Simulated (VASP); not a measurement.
Set up this calculation in VASP 6.6.1, as the native input.

```
Task                   : single point
Functional             : PBE
Potentials or basis    : VASP PAW PBE potentials, release 64 (P, Ir)
Cutoff                 : 500 eV
k mesh                 : 6 × 6 × 4
Occupations            : gaussian, width 0.1 eV
Spin                   : no spin polarisation
Dipole correction      : no
Further INCAR settings : ALGO = Normal; EDIFF = 1e-06; NBANDS = 14
```

The structure of PIr lies in POSCAR:

```
PIr
1.0
    3.2226355500      0.0000000000      0.0000000000
   -1.6113177700      2.7908842500      0.0000000000
    0.0000000000      0.0000000000      4.1964319000
P Ir
1 1
Direct
    0.0000000000      0.0000000000      0.5000000000
    0.0000000000      0.0000000000      0.0000000000
```

The cell was generated, and may not be a known phase.

These files were run (other wordings do the same):

INCAR

```
PREC = Accurate
ENCUT = 500
EDIFF = 1E-6
ISMEAR = 0
SIGMA = 0.1
LREAL = F
LASPH = T
NELM = 120
ALGO = Normal
ISIF = 2
LWAVE = F
LCHARG = F
GGA = PE
NBANDS = 14
GGA_COMPAT = F
```

KPOINTS

```
regular mesh
0
Gamma
  6 6 4
```

Potentials or basis: VASP PAW PBE potentials, release 64 (P, Ir).

Run with:

```sh
$ cat potpaw_PBE.64/P/POTCAR potpaw_PBE.64/Ir/POTCAR > POTCAR
$ mpirun -np 1 vasp_std > vasp.out
```

Results of the run:

- Pressure: 6.2 GPa
- Band gap on the k mesh: zero (bands 7 and 8 overlap by 2.13 eV)

Caveat: the k points lie up to 0.38 Å⁻¹ apart, too coarse for converged energies and pressures of a metal; spin-orbit coupling is left out, which moves the levels of the heavy elements.

Run time: 6.6 s on 1 thread of Intel(R) Xeon(R) Processor (Emerald Rapids), with other jobs on the host, peak memory 0.15 GiB.
